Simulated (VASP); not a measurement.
# TiB2 (P6/mmm) in VASP: further runs

The runs below take TiB2 through single point, with r2SCAN+rVV10.

Everything below comes from runs of VASP 6.6.1. Logs are shortened: lines on timing, memory, paths and dates and some standing lists are left out, and cuts for length are marked.

### Step 1. The cell of the first run

It takes space group P6/mmm (No. 191, hexagonal). The conventional cell has a = 3.029 Å, b = 3.029 Å, c = 3.228 Å, α = 90.00°, β = 90.00°, γ = 120.00°. Ti (site symmetry 6/mmm) has 12 B at 2.38 Å and 6 Ti at 3.03 Å within 3.1 Å. B (site symmetry -6m2) has 3 B at 1.75 Å and 6 Ti at 2.38 Å within 2.4 Å.

### Step 2. Single point, r2SCAN+rVV10

The input, POSCAR:

```
TiB2
1.0
    3.0292000000      0.0000000000      0.0000000000
   -1.5146000000      2.6233641531      0.0000000000
    0.0000000000      0.0000000000      3.2284000000
Ti B
1 2
Direct
    0.0000000000      0.0000000000      0.0000000000
    0.3333333333      0.6666666667      0.5000000000
    0.6666666667      0.3333333333      0.5000000000
```

The input, INCAR.step1:

```
SYSTEM = TiB2
  PREC = Accurate
  ENCUT = 550
  ISMEAR = 0
  SIGMA = 0.1
  LREAL = .FALSE.
  LASPH = .TRUE.
  NELM = 120
  NBANDS = 16
  GGA = PE
  ALGO = Normal
  EDIFF = 1E-5
  LWAVE = .TRUE.
  LCHARG = .FALSE.
  GGA_COMPAT = .FALSE.
```

The input, INCAR.step2:

```
SYSTEM = TiB2
  PREC = Accurate
  ENCUT = 550
  EDIFF = 1E-6
  ISMEAR = 0
  SIGMA = 0.1
  LREAL = .FALSE.
  LASPH = .TRUE.
  NELM = 120
  ALGO = Normal
  ISIF = 2
  LWAVE = .FALSE.
  LCHARG = .FALSE.
  METAGGA = R2SCAN
  LMIXTAU = .TRUE.
  LUSE_VDW = .TRUE.
  IVDW_NL = 2
  BPARAM = 11.95
  CPARAM = 0.0093
  NBANDS = 16
  ISTART = 1
  GGA_COMPAT = .FALSE.
```

The input, KPOINTS:

```
regular mesh
0
G
  6 6 6
  0 0 0
```

Potentials or basis: VASP PAW PBE potentials, release 64 (Ti_sv, B).

Command:

```bash
$ cat potpaw_PBE.64/Ti_sv/POTCAR potpaw_PBE.64/B/POTCAR > POTCAR
$ cp INCAR.step1 INCAR
$ mpirun -np 1 vasp_std > vasp.out
$ cp INCAR.step2 INCAR
$ mpirun -np 1 vasp_std > vasp.out
```

OUTCAR:

```text
SYSTEM = TiB2
   PREC = Accurate
   ENCUT = 550
   EDIFF = 1E-6
   ISMEAR = 0
   LREAL = .FALSE.
   LASPH = .TRUE.
   NELM = 120
   ISIF = 2
   METAGGA = R2SCAN
   IVDW_NL = 2
   BPARAM = 11.95
   ISTART = 1

 ion  position               nearest neighbor table
   1  0.000  0.000  0.000-   2 2.38   3 2.38   2 2.38   3 2.38   2 2.38   2 2.38   3 2.38   3 2.38
                             3 2.38   3 2.38   2 2.38   2 2.38
   2  0.333  0.667  0.500-   3 1.75   3 1.75   3 1.75   1 2.38   1 2.38   1 2.38   1 2.38   1 2.38
                             1 2.38
   3  0.667  0.333  0.500-   2 1.75   2 1.75   2 1.75   1 2.38   1 2.38   1 2.38   1 2.38   1 2.38
                             1 2.38

  LATTYP: Found a hexagonal cell.
 ALAT       =     3.0292000000
 C/A-ratio  =     1.0657599366

  Lattice vectors:

 A1 = (   3.0292000000,   0.0000000000,   0.0000000000)
 A2 = (  -1.5146000000,   2.6233641531,   0.0000000000)
 A3 = (   0.0000000000,   0.0000000000,   3.2284000000)

Analysis of symmetry for initial positions (statically):
=====================================================================
 Subroutine PRICEL returns:
 Original cell was already a primitive cell.

 Routine SETGRP: Setting up the symmetry group for a
 hexagonal supercell.

 Subroutine GETGRP returns: Found 24 space group operations
 (whereof 24 operations were pure point group operations)
 out of a pool of 24 trial point group operations.

The static configuration has the point symmetry D_6h.

Analysis of symmetry for dynamics (positions and initial velocities):
=====================================================================
 Subroutine PRICEL returns:
 Original cell was already a primitive cell.

 Routine SETGRP: Setting up the symmetry group for a
 hexagonal supercell.

 Subroutine GETGRP returns: Found 24 space group operations
 (whereof 24 operations were pure point group operations)
 out of a pool of 24 trial point group operations.

The dynamic configuration has the point symmetry D_6h.

 Subroutine INISYM returns: Found 24 space group operations
 (whereof 24 operations are pure point group operations),
 and found     1 'primitive' translations

----------------------------------------------------------------------------------------

                                     Primitive cell

  volume of cell :      25.6551

  direct lattice vectors                    reciprocal lattice vectors
     3.029200000  0.000000000  0.000000000     0.330120164  0.190594965  0.000000000
    -1.514600000  2.623364153  0.000000000     0.000000000  0.381189931  0.000000000
     0.000000000  0.000000000  3.228400000     0.000000000  0.000000000  0.309750960

  length of vectors
     3.029200000  3.029200000  3.228400000     0.381189931  0.381189931  0.309750960

  position of ions in fractional coordinates (direct lattice)
     0.000000000  0.000000000  0.000000000
     0.333333333  0.666666667  0.500000000
     0.666666667  0.333333333  0.500000000

  ion indices of the primitive-cell ions
   primitive index   ion index
                 1           1
                 2           2
                 3           3

----------------------------------------------------------------------------------------

 KPOINTS: regular mesh

Automatic generation of k-mesh.
 Grid dimensions read from file:
 generate k-points for:    6    6    6

 Generating k-lattice:

  Cartesian coordinates                     Fractional coordinates (reciprocal lattice)
     0.055020027  0.031765828  0.000000000     0.166666667  0.000000000  0.000000000
     0.000000000  0.063531655  0.000000000     0.000000000  0.166666667  0.000000000
     0.000000000  0.000000000  0.051625160     0.000000000  0.000000000  0.166666667

  Length of vectors
     0.063531655  0.063531655  0.051625160

  Shift w.r.t. Gamma in fractional coordinates (k-lattice)
     0.000000000  0.000000000  0.000000000

 Subroutine IBZKPT returns following result:
 ===========================================

 Found     28 irreducible k-points:

 Following reciprocal coordinates:
            Coordinates               Weight
  0.000000  0.000000  0.000000      1.000000
  0.166667 -0.000000  0.000000      6.000000
  0.333333  0.000000  0.000000      6.000000
  0.500000  0.000000  0.000000      3.000000
  0.166667  0.166667  0.000000      6.000000
  0.333333  0.166667  0.000000     12.000000
[... 16 lines left out ...]
  0.166667 -0.000000  0.500000      6.000000
  0.333333  0.000000  0.500000      6.000000
 [... further k-points ...]
   k-points           NKPTS =     28   k-points in BZ     NKDIM =     28   number of bands    NBANDS=     16
   number of dos      NEDOS =    301   number of ions     NIONS =      3
   total plane-waves  NPLWV =  16128
   dimension x,y,z NGX =    24 NGY =   24 NGZ =   28
   dimension x,y,z NGXF=    48 NGYF=   48 NGZF=   56
   ions per type =               1   2
   NGX,Y,Z   is equivalent  to a cutoff of  13.17, 13.17, 14.42 a.u.
   NGXF,Y,Z  is equivalent  to a cutoff of  26.34, 26.34, 28.84 a.u.
 SYSTEM =  TiB2
   PREC   = accura    normal or accurate (medium, high low for compatibility)
   ISTART =      1    job   : 0-new  1-cont  2-samecut
   ICHARG =      0    charge: 1-file 2-atom 10-const
   ISPIN  =      1    spin polarized calculation?
   LNONCOLLINEAR =      F non collinear calculations
   LSORBIT =      F    spin-orbit coupling
   LASPH  =      T    aspherical Exc in radial PAW
   ENCUT  =  550.0 eV  40.42 Ry    6.36 a.u.   5.79  5.79  6.17*2*pi/ulx,y,z
   NELM   =    120;   NELMIN=  2; NELMDL=  0     # of ELM steps
   EDIFF  = 0.1E-05   stopping-criterion for ELM
   LREAL  =      F    real-space projection
   EDIFFG = 0.1E-04   stopping-criterion for IOM
   NSW    =      0    number of steps for IOM
   IBRION =     -1    ionic relax: 0-MD 1-quasi-New 2-CG
   NFREE  =      0    steps in history (QN), initial steepest desc. (CG)
   ISIF   =      2    stress and relaxation
   ISYM   =      2    0-nonsym 1-usesym 2-fastsym
   POTIM  = 0.5000    time-step for ionic-motion
   TEBEG  =    0.0;   TEEND  =   0.0 temperature during run
   PSTRESS=    0.0 pullay stress
   NELECT =      18.0000    total number of electrons
   NUPDOWN=      -1.0000    fix difference up-down
   EMIN   =  10.00;   EMAX   =-10.00  energy-range for DOS
   EFERMI =   0.00;   METHOD = LEGACY
   ISMEAR =     0;   SIGMA  =   0.10  broadening in eV -4-tet -1-fermi 0-gaus
   EFERMI_NEDOS =   21; number of points for ismear=-14 and -15
   IALGO  =     38    algorithm
   IMIX   =      4    mixing-type and parameters
     AMIX     =   0.40;   BMIX     =  1.00
     AMIX_MAG =   1.60;   BMIX_MAG =  1.00
  volume/ion in A,a.u.               =       8.55        57.71
  Fermi-wavevector in a.u.,A,eV,Ry     =   1.454703  2.748990 28.792122  2.116161
  Thomas-Fermi vector in A             =   2.571823
   LORBIT       =      0    0 simple, 1 ext, 2 COOP (PROOUT), +10 PAW based schemes
   METAGGA = R2SCAN    functional components
   LHFCALC =     F    Hartree Fock is set to
   AEXX    =    0.0000 exact exchange contribution
   IVDW_NL    =     2    kernel type
   BPARAM     =11.9500
   IVDW    =     0    specifies the selected vdW correction
   LEPSILON=     F    determine dielectric tensor
   LRPA    =     F    only Hartree local field effects (RPA)
 non-spin polarized calculation
 Gauss-broadening in eV      SIGMA  =   0.10
  energy-cutoff  :      550.00
  volume of cell :       25.66
 maximum number of plane-waves:       764
 NGX is ok and might be reduce to    24

 number of electron      18.0000002 magnetization

 Free energy of the ion-electron system (eV)
  ---------------------------------------------------
  ext. energy  EPLUGINS =         0.00000000
  ---------------------------------------------------
  free energy    TOTEN  =       -30.66181883 eV

  energy without entropy =      -30.65746493  energy(sigma->0) =      -30.65964188

 E-fermi :   9.8882     XC(G=0): -13.7604

 val. band max:        9.7854413151   @ k =   0.1667   0.1667   0.1667
 cond. band min:       9.9270187649   @ k =   0.0000   0.0000   0.5000
 fundamental gap:      0.1415774498
 Fermi energy:         9.8881957445

 k-point     1 :       0.0000    0.0000    0.0000
  band No.  band energies     occupation
      1     -49.2418      2.00000
      2     -24.5771      2.00000
      3     -24.2206      2.00000
      4     -24.2206      2.00000
      5      -4.3492      2.00000
      6       7.3698      2.00000
[... 8 lines left out ...]
     15      16.0690      0.00000
     16      17.1961      0.00000

 k-point     2 :       0.1667   -0.0000    0.0000
  band No.  band energies     occupation
      1     -49.2275      2.00000
      2     -24.5587      2.00000
      3     -24.3294      2.00000
      4     -24.2450      2.00000
      5      -3.7917      2.00000
      6       5.8552      2.00000
[... 8 lines left out ...]
     15      18.6885      0.00000
     16      18.8786      0.00000

 k-point     3 :       0.3333    0.0000    0.0000
  band No.  band energies     occupation
      1     -49.1988      2.00000
      2     -24.5421      2.00000
      3     -24.5217      2.00000
      4     -24.2936      2.00000
      5      -2.2269      2.00000
      6       2.9631      2.00000
[... 8 lines left out ...]
     15      17.7578      0.00000
     16      19.3542      0.00000

 k-point     4 :       0.5000    0.0000    0.0000
  band No.  band energies     occupation
      1     -49.1844      2.00000
      2     -24.6460      2.00000
      3     -24.5032      2.00000
      4     -24.3177      2.00000
      5       0.1044      2.00000
      6       0.1234      2.00000
[... 8 lines left out ...]
     15      17.9166      0.00000
     16      18.6374      0.00000

 k-point     5 :       0.1667    0.1667    0.0000
  band No.  band energies     occupation
      1     -49.2060      2.00000
      2     -24.5310      2.00000
      3     -24.4690      2.00000
      4     -24.3026      2.00000
      5      -2.7304      2.00000
      6       4.2135      2.00000
[... 8 lines left out ...]
     15      18.6888      0.00000
     16      19.4623      0.00000

 k-point     6 :       0.3333    0.1667    0.0000
  band No.  band energies     occupation
      1     -49.1844      2.00000
      2     -24.5915      2.00000
      3     -24.5032      2.00000
      4     -24.3744      2.00000
      5      -0.7818      2.00000
      6       1.7669      2.00000
[... 8 lines left out ...]
     15      18.7991      0.00000
     16      20.0076      0.00000
[... 267 lines left out ...]
 k-point    21 :       0.3333    0.3333    0.3333
  band No.  band energies     occupation
      1     -49.1665      2.00000
      2     -24.6261      2.00000
      3     -24.4926      2.00000
      4     -24.4926      2.00000
      5       0.9555      2.00000
      6       0.9555      2.00000
[... 8 lines left out ...]
     15      18.4196      0.00000
     16      21.8877      0.00000

 k-point    22 :       0.0000    0.0000    0.5000
  band No.  band energies     occupation
      1     -49.2266      2.00000
      2     -24.7848      2.00000
      3     -24.2034      2.00000
      4     -24.2034      2.00000
      5      -2.3892      2.00000
      6       1.9944      2.00000
[... 8 lines left out ...]
     15      20.3032      0.00000
     16      20.7859      0.00000

 k-point    23 :       0.1667   -0.0000    0.5000
  band No.  band energies     occupation
      1     -49.2126      2.00000
      2     -24.7593      2.00000
      3     -24.3073      2.00000
      4     -24.2263      2.00000
      5      -2.1027      2.00000
      6       2.6939      2.00000
[... 8 lines left out ...]
     15      19.3269      0.00000
     16      21.4410      0.00000

 k-point    24 :       0.3333    0.0000    0.5000
  band No.  band energies     occupation
      1     -49.1843      2.00000
      2     -24.7080      2.00000
      3     -24.5107      2.00000
      4     -24.2718      2.00000
      5      -1.2514      2.00000
      6       3.6376      2.00000
[... 8 lines left out ...]
     15      17.2756      0.00000
     16      23.4065      0.00000

 [... further k-points ...]

------------------------ aborting loop because EDIFF is reached ----------------------------------------

  FORCE on cell =-STRESS in cart. coord.  units (eV):
  Direction    XX          YY          ZZ          XY          YZ          ZX
  --------------------------------------------------------------------------------------
  -------------------------------------------------------------------------------------
  Total       -0.0486517     -0.0486517     -0.3460207      0.0000000     -0.0000000      0.0000000
  in kB       -3.0383302     -3.0383302    -21.6092028      0.0000000     -0.0000000      0.0000000
  external PRESSURE =      -9.2286211 kB  Pullay stress =       0.0000000 kB

 VOLUME and BASIS-vectors are now :
 -----------------------------------------------------------------------------
  energy-cutoff  :      550.00
  volume of cell :       25.66
      direct lattice vectors                 reciprocal lattice vectors
     3.029200000  0.000000000  0.000000000     0.330120164  0.190594965  0.000000000
    -1.514600000  2.623364153  0.000000000     0.000000000  0.381189931  0.000000000
     0.000000000  0.000000000  3.228400000     0.000000000  0.000000000  0.309750960

 POSITION                                       TOTAL-FORCE (eV/Angst)
 -----------------------------------------------------------------------------------
      0.00000      0.00000      0.00000         0.000000      0.000000      0.000000
     -0.00000      1.74891      1.61420         0.000000      0.000000      0.000000
      1.51460      0.87445      1.61420        -0.000000      0.000000      0.000000
 -----------------------------------------------------------------------------------
    total drift:                               -0.000000      0.000000     -0.000000

  FREE ENERGIE OF THE ION-ELECTRON SYSTEM (eV)
  ---------------------------------------------------
  free  energy   TOTEN  =       -30.6618188302 eV

  energy  without entropy=      -30.6574649298  energy(sigma->0) =      -30.65964188
```

Run time: 2.5 min. Hardware: 1 thread of Intel Xeon 8481C, shared host; peak memory 0.23 GiB.

Results:

```yaml
Free_energy: -30.6618 eV
Pressure: -0.9 GPa
Band_gap_on_the_k_mesh: zero (bands 9 and 10 overlap by 0.39 eV)
```

Caveat: the k points lie up to 0.40 Å⁻¹ apart; the PAW data sets were made with another functional, which shifts forces and pressure a little.

### Step 3. Single point, r2SCAN+rVV10

This run uses another cell than the first one, of 8.48 Å³/atom.

The input, POSCAR:

```
TiB2
1.0
    3.0224919075      0.0000000000      0.0000000000
   -1.5112459537      2.6175547746      0.0000000000
    0.0000000000      0.0000000000      3.2153660930
Ti B
1 2
Direct
    0.0000000000      0.0000000000      0.0000000000
    0.3333333333      0.6666666667      0.5000000000
    0.6666666667      0.3333333333      0.5000000000
```

The input, INCAR.step1:

```
SYSTEM = TiB2
PREC     = Accurate       ! precision mode
ENCUT    = 550            ! plane-wave cutoff, eV
ISMEAR   = 0              ! smearing method
SIGMA    = 0.1            ! smearing width, eV
LREAL    = .FALSE.        ! projectors in reciprocal space
LASPH    = .TRUE.         ! aspherical terms in the spheres
NELM     = 120            ! most SCF steps
NBANDS   = 16             ! bands
GGA      = PE             ! functional
ALGO     = Normal         ! electronic algorithm
EDIFF    = 1E-5           ! SCF threshold, eV
LWAVE    = .TRUE.         ! write WAVECAR
LCHARG   = .FALSE.        ! write CHGCAR
GGA_COMPAT= .FALSE.
```

The input, INCAR.step2:

```
SYSTEM = TiB2
PREC     = Accurate       ! precision mode
ENCUT    = 550            ! plane-wave cutoff, eV
EDIFF    = 1E-6           ! SCF threshold, eV
ISMEAR   = 0              ! smearing method
SIGMA    = 0.1            ! smearing width, eV
LREAL    = .FALSE.        ! projectors in reciprocal space
LASPH    = .TRUE.         ! aspherical terms in the spheres
NELM     = 120            ! most SCF steps
ALGO     = Normal         ! electronic algorithm
ISIF     = 2              ! what is computed and relaxed
LWAVE    = .FALSE.        ! write WAVECAR
LCHARG   = .FALSE.        ! write CHGCAR
METAGGA  = R2SCAN         ! meta-GGA
LMIXTAU  = .TRUE.       
LUSE_VDW = .TRUE.       
IVDW_NL  = 2            
BPARAM   = 11.95        
CPARAM   = 0.0093       
NBANDS   = 16             ! bands
ISTART   = 1            
GGA_COMPAT= .FALSE.
```

The input, KPOINTS:

```
regular mesh
0
G
  15 15 14
  0 0 0
```

Potentials or basis: VASP PAW PBE potentials, release 64 (Ti_sv, B).

Command:

```bash
$ cat potpaw_PBE.64/Ti_sv/POTCAR potpaw_PBE.64/B/POTCAR > POTCAR
$ cp INCAR.step1 INCAR
$ mpirun -np 1 vasp_std > vasp.out
$ cp INCAR.step2 INCAR
$ mpirun -np 1 vasp_std > vasp.out
```

Wall time 6.1 min (1 thread of Intel Xeon 8481C, shared host); peak memory 0.3 GiB.

It converged, with:

```
Free energy            : -30.7081 eV
Pressure               : 0.9 GPa
Band gap on the k mesh : zero (bands 9 and 10 overlap by 0.64 eV)
```

Stress tensor (GPa, compression positive):
```
0.87 0.00 0.00
0.00 0.87 0.00
0.00 0.00 1.03
```

Levels at points of the mesh, in eV from the Fermi level:
| k point | band 5 | band 6 | band 7 | band 8 | band 9 | band 10 | band 11 | band 12 | band 13 | band 14 |
| --- | --- | --- | --- | --- | --- | --- | --- | --- | --- | --- |
| (0.00, 0.00, 0.00) | -14.56 | -2.83 | -2.83 | -2.61 | -2.24 | 1.99 | 1.99 | 3.89 | 3.89 | 5.93 |
| (0.00, 0.00, 0.50) | -12.57 | -8.21 | -0.66 | -0.66 | -0.25 | -0.25 | 0.45 | 0.45 | 1.79 | 6.85 |

Caveat: the PAW data sets were made with another functional, which shifts forces and pressure a little.

The gap in the log of VASP goes by the Fermi energy; the results here count the filled bands.